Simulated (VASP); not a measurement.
## Os: single point with LDA

Os:

```
Os
1.0
     2.71575    0.00000    0.00000
    -1.35787    2.35191    0.00000
     0.00000    0.00000    4.29071
Os
2
Cartesian
  1.3579 0.7840 3.2180
  0.0000 1.5679 1.0727
```

- Program: VASP 6.6.1
- Task: single point
- Functional: LDA
- Potentials or basis: VASP PAW LDA potentials, release 64 (Os_sv_GW)
- Cutoff: 560 eV
- k mesh: 11 × 11 × 6
- Occupations: fermi-dirac, width 0.05 eV
- Spin: non-collinear spin, zero start, spin-orbit coupling
- Starting moments: [[0.0, 0.0, 0.0], [0.0, 0.0, 0.0]] μB

| Item | Value |
| --- | --- |
| Pressure | 1.7 GPa |
| Net moment | 0.00 μB per cell |
| Valence electrons inside the program's atomic spheres | Os 15.13 |

Moments on the atoms (μB; x, y, z):
```
Os  0.00 0.00 0.00
Os  0.00 0.00 0.00
```

It took 110 s on 1 thread of Intel(R) Xeon(R) Platinum 8488C (Sapphire Rapids), on a shared host, peak memory 0.27 GiB.
